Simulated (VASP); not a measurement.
# La2O3 (P-3m1) in VASP: notebook

The runs below take La2O3 through single point, with PBE.

Program: VASP 6.6.1. These are calculated values, not measurements. Logs are shortened: lines on timing, memory, paths and dates and some standing lists are left out, and cuts for length are marked.

### Step 1. The cell of the first run

It takes space group P-3m1 (No. 164, trigonal). Conventional cell: a = 3.823 Å, b = 3.823 Å, c = 5.944 Å, α = 90.00°, β = 90.00°, γ = 120.00°. Within 3.0 Å of La (site symmetry 3m) lie 7 O at 2.30 to 2.65 Å. Within 3.1 Å of O (site symmetry 3m) lie 4 La at 2.30 to 2.38 Å and 6 O at 2.81 to 3.05 Å. Within 3.5 Å of O (site symmetry -3m) lie 6 La at 2.65 Å and 6 O at 3.05 Å.

### Step 2. Single point, PBE

Input file INCAR:

```
SYSTEM = La2O3
  ALGO = Normal
  EDIFF = 1E-6
  ENCUT = 600
  GGA = PE
  GGA_COMPAT = .False.
  ISIF = 2
  ISMEAR = -1
  LASPH = .True.
  LCHARG = .False.
  LMAXMIX = 6
  LREAL = .False.
  LWAVE = .False.
  NBANDS = 28
  NELM = 200
  PREC = Accurate
  SIGMA = 0.02
```

Input file KPOINTS:

```
k-points
0
Gamma
  6 6 4
  0 0 0
```

Input file POSCAR:

```
La2O3
1.0
    3.8230327063      0.0000000000      0.0000000000
   -1.9115163532      3.3108382528      0.0000000000
    0.0000000000      0.0000000000      5.9444142764
La O
2 3
Direct
    0.6666666667      0.3333333333      0.7537600000
    0.3333333333      0.6666666667      0.2462400000
    0.6666666667      0.3333333333      0.3541100000
    0.3333333333      0.6666666667      0.6458900000
    0.0000000000      0.0000000000      0.0000000000
```

Potentials or basis: VASP PAW PBE potentials, release 64 (La, O).

The run is started by

```
cat potpaw_PBE.64/La/POTCAR potpaw_PBE.64/O/POTCAR > POTCAR
mpirun -np 1 vasp_std > vasp.out
```

OUTCAR:

```text
SYSTEM = La2O3
   EDIFF = 1E-6
   ENCUT = 600
   GGA = PE
   ISIF = 2
   ISMEAR = -1
   LASPH = .True.
   LREAL = .False.
   NELM = 200
   PREC = Accurate

 ion  position               nearest neighbor table
   1  0.667  0.333  0.754-   4 2.30   4 2.30   4 2.30   3 2.38   5 2.65   5 2.65   5 2.65   2 3.67
                             2 3.67   2 3.67
   2  0.333  0.667  0.246-   3 2.30   3 2.30   3 2.30   4 2.38   5 2.65   5 2.65   5 2.65   1 3.67
                             1 3.67   1 3.67
   3  0.667  0.333  0.354-   2 2.30   2 2.30   2 2.30   1 2.38
   4  0.333  0.667  0.646-   1 2.30   1 2.30   1 2.30   2 2.38
   5  0.000  0.000  0.000-   2 2.65   1 2.65   2 2.65   1 2.65   1 2.65   2 2.65

  LATTYP: Found a hexagonal cell.
 ALAT       =     3.8230327063
 C/A-ratio  =     1.5548949572

  Lattice vectors:

 A1 = (   3.8230327063,   0.0000000000,   0.0000000000)
 A2 = (  -1.9115163532,   3.3108382528,   0.0000000000)
 A3 = (   0.0000000000,   0.0000000000,   5.9444142764)

Analysis of symmetry for initial positions (statically):
=====================================================================
 Subroutine PRICEL returns:
 Original cell was already a primitive cell.

 Routine SETGRP: Setting up the symmetry group for a
 hexagonal supercell.

 Subroutine GETGRP returns: Found 12 space group operations
 (whereof 12 operations were pure point group operations)
 out of a pool of 24 trial point group operations.

The static configuration has the point symmetry D_3d.

Analysis of symmetry for dynamics (positions and initial velocities):
=====================================================================
 Subroutine PRICEL returns:
 Original cell was already a primitive cell.

 Routine SETGRP: Setting up the symmetry group for a
 hexagonal supercell.

 Subroutine GETGRP returns: Found 12 space group operations
 (whereof 12 operations were pure point group operations)
 out of a pool of 24 trial point group operations.

The dynamic configuration has the point symmetry D_3d.

 Subroutine INISYM returns: Found 12 space group operations
 (whereof 12 operations are pure point group operations),
 and found     1 'primitive' translations

[... 93 lines left out ...]
   ISPIN  =      1    spin polarized calculation?
   LNONCOLLINEAR =      F non collinear calculations
   LSORBIT =      F    spin-orbit coupling
   LASPH  =      T    aspherical Exc in radial PAW
   ENCUT  =  600.0 eV  44.10 Ry    6.64 a.u.   7.64  7.64 11.87*2*pi/ulx,y,z
   NELM   =    200;   NELMIN=  2; NELMDL= -5     # of ELM steps
   EDIFF  = 0.1E-05   stopping-criterion for ELM
   LREAL  =      F    real-space projection
   EDIFFG = 0.1E-04   stopping-criterion for IOM
   NSW    =      0    number of steps for IOM
   IBRION =     -1    ionic relax: 0-MD 1-quasi-New 2-CG
   NFREE  =      0    steps in history (QN), initial steepest desc. (CG)
   ISIF   =      2    stress and relaxation
   ISYM   =      2    0-nonsym 1-usesym 2-fastsym
   POTIM  = 0.5000    time-step for ionic-motion
   TEBEG  =    0.0;   TEEND  =   0.0 temperature during run
   PSTRESS=    0.0 pullay stress
   NELECT =      40.0000    total number of electrons
   NUPDOWN=      -1.0000    fix difference up-down
   EMIN   =  10.00;   EMAX   =-10.00  energy-range for DOS
   EFERMI =   0.00;   METHOD = LEGACY
   ISMEAR =    -1;   SIGMA  =   0.02  broadening in eV -4-tet -1-fermi 0-gaus
   EFERMI_NEDOS =   21; number of points for ismear=-14 and -15
   IALGO  =     38    algorithm
   IMIX   =      4    mixing-type and parameters
     AMIX     =   0.40;   BMIX     =  1.00
     AMIX_MAG =   1.60;   BMIX_MAG =  1.00
  volume/ion in A,a.u.               =      15.05       101.55
  Fermi-wavevector in a.u.,A,eV,Ry     =   1.326202  2.506159 23.930101  1.758813
  Thomas-Fermi vector in A             =   2.455607
   LORBIT       =      0    0 simple, 1 ext, 2 COOP (PROOUT), +10 PAW based schemes
   GGA     = PE    functional components
   LHFCALC =     F    Hartree Fock is set to
   AEXX    =    0.0000 exact exchange contribution
   IVDW    =     0    specifies the selected vdW correction
   LEPSILON=     F    determine dielectric tensor
   LRPA    =     F    only Hartree local field effects (RPA)
 non-spin polarized calculation
  energy-cutoff  :      600.00
  volume of cell :       75.24
 maximum number of plane-waves:      2544
 NGX is ok and might be reduce to    32

 number of electron      39.9999995 magnetization

 Free energy of the ion-electron system (eV)
  ---------------------------------------------------
  ext. energy  EPLUGINS =         0.00000000
  ---------------------------------------------------
  free energy    TOTEN  =       -41.49632799 eV

  energy without entropy =      -41.49632799  energy(sigma->0) =      -41.49632799

 E-fermi :   7.3036     XC(G=0): -10.8890

 val. band max:        6.8679781489   @ k =   0.5000  -0.0000   0.5000
 cond. band min:      10.7342261904   @ k =   0.3333   0.3333   0.0000
 fundamental gap:      3.8662480415
 Fermi energy:         7.3036071477

 k-point     1 :       0.0000    0.0000    0.0000
  band No.  band energies     occupation
      1     -22.7532      2.00000
      2     -22.3930      2.00000
      3     -10.4837      2.00000
      4      -9.1123      2.00000
      5      -8.5367      2.00000
      6      -6.1798      2.00000
[... 733 lines left out ...]
     27      12.6708      0.00000
     28      12.7224      0.00000

------------------------ aborting loop because EDIFF is reached ----------------------------------------

  FORCE on cell =-STRESS in cart. coord.  units (eV):
  Direction    XX          YY          ZZ          XY          YZ          ZX
  --------------------------------------------------------------------------------------
  -------------------------------------------------------------------------------------
  Total        7.5169898      7.5169662      6.1736574     -0.0000000      0.0000000      0.0000000
  in kB      160.0661488    160.0656470    131.4613418     -0.0000000      0.0000000      0.0000000
  external PRESSURE =     150.5310459 kB  Pullay stress =       0.0000000 kB

 VOLUME and BASIS-vectors are now :
 -----------------------------------------------------------------------------
  energy-cutoff  :      600.00
  volume of cell :       75.24
      direct lattice vectors                 reciprocal lattice vectors
     3.823032706  0.000000000  0.000000000     0.261572442  0.151019156  0.000000000
    -1.911516353  3.310838253  0.000000000     0.000000000  0.302038313  0.000000000
     0.000000000  0.000000000  5.944414276     0.000000000  0.000000000  0.168225153

 POSITION                                       TOTAL-FORCE (eV/Angst)
 -----------------------------------------------------------------------------------
      1.91152      1.10361      4.48066        -0.000000      0.000000      0.701416
     -0.00000      2.20723      1.46375        -0.000000      0.000000     -0.701416
      1.91152      1.10361      2.10498        -0.000000      0.000000      0.089485
     -0.00000      2.20723      3.83944         0.000000      0.000000     -0.089485
      0.00000      0.00000      0.00000        -0.000000      0.000000      0.000000
 -----------------------------------------------------------------------------------
    total drift:                               -0.000000      0.000000     -0.000000

  FREE ENERGIE OF THE ION-ELECTRON SYSTEM (eV)
  ---------------------------------------------------
  free  energy   TOTEN  =       -41.4963279911 eV

  energy  without entropy=      -41.4963279911  energy(sigma->0) =      -41.49632799
```

OSZICAR:

```text
N       E                     dE             d eps       ncg     rms          rms(c)
DAV:   1     0.490678956459E+03    0.49068E+03   -0.16919E+04  1424   0.249E+03
DAV:   2     0.892301967332E+02   -0.40145E+03   -0.37736E+03  1760   0.371E+02
DAV:   3    -0.326936556893E+02   -0.12192E+03   -0.11767E+03  2200   0.215E+02
DAV:   4    -0.461776309238E+02   -0.13484E+02   -0.13447E+02  2236   0.736E+01
DAV:   5    -0.470980263650E+02   -0.92040E+00   -0.91961E+00  2392   0.212E+01    0.156E+01
DAV:   6    -0.414756104886E+02    0.56224E+01   -0.46402E+01  2192   0.391E+01    0.783E+00
DAV:   7    -0.414997303786E+02   -0.24120E-01   -0.45846E+00  2608   0.196E+01    0.391E+00
DAV:   8    -0.415047159039E+02   -0.49855E-02   -0.61806E-01  2456   0.654E+00    0.131E+00
DAV:   9    -0.414931839990E+02    0.11532E-01   -0.10768E-01  2352   0.236E+00    0.349E-01
DAV:  10    -0.414953078497E+02   -0.21239E-02   -0.29181E-02  2408   0.120E+00    0.154E-01
DAV:  11    -0.414962700511E+02   -0.96220E-03   -0.63875E-03  2392   0.566E-01    0.107E-01
DAV:  12    -0.414962577664E+02    0.12285E-04   -0.17358E-03  2160   0.293E-01    0.382E-02
DAV:  13    -0.414963294405E+02   -0.71674E-04   -0.67953E-04  2328   0.165E-01    0.255E-02
DAV:  14    -0.414963270803E+02    0.23602E-05   -0.95523E-05  2440   0.876E-02    0.478E-03
DAV:  15    -0.414963281218E+02   -0.10416E-05   -0.79635E-06  1904   0.191E-02    0.222E-03
DAV:  16    -0.414963279911E+02    0.13072E-06   -0.10277E-06  1464   0.110E-02
   1 F= -.41496328E+02 E0= -.41496328E+02  d E =-.297622E-10
```

stdout:

```text
POSCAR found type information on POSCAR LaO
 POSCAR found :  2 types and       5 ions
 scaLAPACK will be used
 LDA part: xc-table for (Slater+PW92), standard interpolation
 POSCAR, INCAR and KPOINTS ok, starting setup
 FFT: planning ... GRIDC
 FFT: planning ... GRID_SOFT
 FFT: planning ... GRID
 WAVECAR not read
 entering main loop
```

Wall time 64 s (1 thread of Intel Xeon 8481C, shared host); peak memory 0.25 GiB.

Results:

| Property | Result |
| --- | --- |
| Free energy | -41.4963 eV |
| Pressure | 15.1 GPa |
| Largest force | 0.701 eV/Å |
| Band gap on the k mesh | 3.87 eV (least direct gap 3.90 eV) |

Forces on the atoms (eV/Å):
```
La   0.000  0.000  0.701
La   0.000  0.000 -0.701
O    0.000  0.000  0.089
O    0.000  0.000 -0.089
O    0.000  0.000  0.000
```

Stress tensor (GPa, compression positive):
```
16.01  0.00  0.00
 0.00 16.01  0.00
 0.00  0.00 13.15
```

Caveat: the cell stands under pressure; spin-orbit coupling is left out, which moves the levels of the heavy elements. A k mesh can miss the band edges.

### Step 3. Single point, PBE

This run uses another cell than the first one, of 17.23 Å³/atom.

Input file INCAR:

```
SYSTEM = La2O3
PREC     = Accurate       ! precision mode
ENCUT    = 600            ! plane-wave cutoff, eV
EDIFF    = 1E-6           ! SCF threshold, eV
ISMEAR   = -1             ! smearing method
SIGMA    = 0.02           ! smearing width, eV
LREAL    = .False.        ! projectors in reciprocal space
LASPH    = .True.         ! aspherical terms in the spheres
NELM     = 200            ! most SCF steps
ALGO     = Normal         ! electronic algorithm
ISIF     = 2              ! what is computed and relaxed
LWAVE    = .False.        ! write WAVECAR
LCHARG   = .False.        ! write CHGCAR
GGA      = PE             ! functional
NBANDS   = 28             ! bands
GGA_COMPAT= .False.      
LMAXMIX  = 6              ! l up to which the mixer works
```

Input file KPOINTS:

```
regular mesh
0
Gamma
  6 6 4
  0 0 0
```

POSCAR: that of step 2 with these lines changed.

```diff
@@ -2,5 +2,5 @@
 1.0
-    3.8230327063      0.0000000000      0.0000000000
-   -1.9115163532      3.3108382528      0.0000000000
-    0.0000000000      0.0000000000      5.9444142764
+    3.9994537626      0.0000000000      0.0000000000
+   -1.9997268813      3.4636231298      0.0000000000
+    0.0000000000      0.0000000000      6.2187304872
 La O
```

Potentials or basis: VASP PAW PBE potentials, release 64 (La, O).

The run is started by

```
cat potpaw_PBE.64/La/POTCAR potpaw_PBE.64/O/POTCAR > POTCAR
mpirun -np 1 vasp_std > vasp.out
```

It took 74 s on 1 thread of Intel Xeon 8481C, shared host; peak memory 0.26 GiB.

The run converged. Its results:

* Free energy: -41.7815 eV
* Pressure: -4.9 GPa
* Largest force: 0.361 eV/Å
* Band gap on the k mesh: 3.78 eV (least direct gap 3.98 eV)

Forces on the atoms (eV/Å):
```
La   0.000  0.000 -0.361
La   0.000  0.000  0.361
O    0.000  0.000 -0.066
O    0.000  0.000  0.066
O    0.000  0.000  0.000
```

Stress tensor (GPa, compression positive):
```
-5.49  0.00  0.00
 0.00 -5.49  0.00
 0.00  0.00 -3.66
```

Levels at points of the mesh, in eV from the valence-band top:
```csv
k point,band 17,band 18,band 19,band 20,band 21,band 22,band 23,band 24
"(0.00, 0.00, 0.00)",-1.53,-0.32,-0.32,-0.05,4.17,4.46,4.46,4.87
"(0.50, 0.00, 0.00)",-0.67,-0.60,-0.43,-0.25,3.78,4.54,4.91,4.95
"(0.00, 0.00, 0.50)",-0.92,-0.69,-0.25,-0.25,4.52,4.55,4.55,4.76
"(0.50, 0.00, 0.50)",-0.93,-0.62,-0.37,0.00,4.25,4.49,4.83,4.94
```

Caveat: the cell stands under tension; spin-orbit coupling is left out, which moves the levels of the heavy elements. A k mesh can miss the band edges.

### Step 4. Single point, PBE

This run uses another cell than the first one, of 16.36 Å³/atom.

Input file INCAR:

```
PREC = Accurate
ENCUT = 600
EDIFF = 1E-6
ISMEAR = -1
SIGMA = 0.02
LREAL = F
LASPH = T
NELM = 200
ALGO = Normal
ISIF = 2
LWAVE = F
LCHARG = F
GGA = PE
NBANDS = 28
GGA_COMPAT = F
LMAXMIX = 6
```

Input file KPOINTS:

```
regular mesh
0
Gamma
  6 6 4
```

POSCAR: that of step 3 with these lines changed.

```diff
@@ -2,5 +2,5 @@
 1.0
-    3.9994537626      0.0000000000      0.0000000000
-   -1.9997268813      3.4636231298      0.0000000000
-    0.0000000000      0.0000000000      6.2187304872
+    3.9307800000      0.0000000000      0.0000000000
+   -1.9653900000      3.4041500000      0.0000000000
+    0.0000000000      0.0000000000      6.1119500000
 La O
```

Potentials or basis: VASP PAW PBE potentials, release 64 (La, O).

The run is started by

```
cat potpaw_PBE.64/La/POTCAR potpaw_PBE.64/O/POTCAR > POTCAR
mpirun -np 1 vasp_std > vasp.out
```

OUTCAR:

```text
PREC = Accurate
   ENCUT = 600
   EDIFF = 1E-6
   ISMEAR = -1
   LREAL = F
   LASPH = T
   NELM = 200
   ISIF = 2
   GGA = PE

 ion  position               nearest neighbor table
   1  0.667  0.333  0.754-   4 2.36   4 2.36   4 2.36   3 2.44   5 2.72   5 2.72   5 2.72
   2  0.333  0.667  0.246-   3 2.36   3 2.36   3 2.36   4 2.44   5 2.72   5 2.72   5 2.72
   3  0.667  0.333  0.354-   2 2.36   2 2.36   2 2.36   1 2.44
   4  0.333  0.667  0.646-   1 2.36   1 2.36   1 2.36   2 2.44
   5  0.000  0.000  0.000-   2 2.72   1 2.72   2 2.72   1 2.72   1 2.72   2 2.72

[... 944 lines left out ...]
  -------------------------------------------------------------------------------------
  Total        0.6958616      0.6958594      0.8665507      0.0000000      0.0000000      0.0000000
  in kB       13.6322086     13.6321659     16.9760770      0.0000000      0.0000000      0.0000000
  external PRESSURE =      14.7468172 kB  Pullay stress =       0.0000000 kB

 VOLUME and BASIS-vectors are now :
 -----------------------------------------------------------------------------
  energy-cutoff  :      600.00
  volume of cell :       81.78
      direct lattice vectors                 reciprocal lattice vectors
     3.930780000  0.000000000  0.000000000     0.254402434  0.146879544  0.000000000
    -1.965390000  3.404150000  0.000000000     0.000000000  0.293759088  0.000000000
     0.000000000  0.000000000  6.111950000     0.000000000  0.000000000  0.163613904

 POSITION                                       TOTAL-FORCE (eV/Angst)
 -----------------------------------------------------------------------------------
      1.96539      1.13472      4.60694         0.000000      0.000000      0.001957
     -0.00000      2.26943      1.50501         0.000000      0.000000     -0.001957
      1.96539      1.13472      2.16430        -0.000000      0.000000     -0.011937
     -0.00000      2.26943      3.94765        -0.000000      0.000000      0.011937
      0.00000      0.00000      0.00000         0.000000      0.000000     -0.000000
 -----------------------------------------------------------------------------------
    total drift:                               -0.000000      0.000000     -0.000000

  FREE ENERGIE OF THE ION-ELECTRON SYSTEM (eV)
  ---------------------------------------------------
  free  energy   TOTEN  =       -41.8252008717 eV

  energy  without entropy=      -41.8252008717  energy(sigma->0) =      -41.82520087
```

It took 46 s on 1 thread of Intel Xeon 8481C, shared host; peak memory 0.26 GiB.

Results:

```
Free energy            : -41.8252 eV
Pressure               : 1.5 GPa
Largest force          : 0.012 eV/Å
Band gap on the k mesh : 3.86 eV (least direct gap 3.98 eV)
```

Forces in eV/Å, atoms in the order of the input:
```
La   0.000  0.000  0.002
La   0.000  0.000 -0.002
O    0.000  0.000 -0.012
O    0.000  0.000  0.012
O    0.000  0.000  0.000
```

Stress tensor (GPa, compression positive):
```
1.36 0.00 0.00
0.00 1.36 0.00
0.00 0.00 1.70
```

Caveat: spin-orbit coupling is left out, which moves the levels of the heavy elements. A k mesh can miss the band edges.

### Step 5. The runs side by side

```csv
cell,gap on the mesh (eV),pressure (GPa),largest force (eV/Å)
"a = 3.823, b = 3.823, c = 5.944 Å, angles 90.0, 90.0, 120.0°, 5 atoms",3.87,15.1,0.70
"a = 3.999, b = 3.999, c = 6.219 Å, angles 90.0, 90.0, 120.0°, 5 atoms",3.78,-4.9,0.36
"a = 3.931, b = 3.931, c = 6.112 Å, angles 90.0, 90.0, 120.0°, 5 atoms",3.86,1.5,0.01
```

Alike in all rows: task single point; level PBE; potentials or basis VASP PAW PBE potentials, release 64 (La, O); no spin polarisation; k mesh 6 × 6 × 4; cutoff (eV) 600; smearing fermi-dirac 0.02 eV.

Caveats: spin-orbit coupling is left out, which moves the levels of the heavy elements; the cell stands under pressure (at least some runs); the cell stands under tension (at least some runs).

Absolute energies hang on the potentials; compare differences alone.
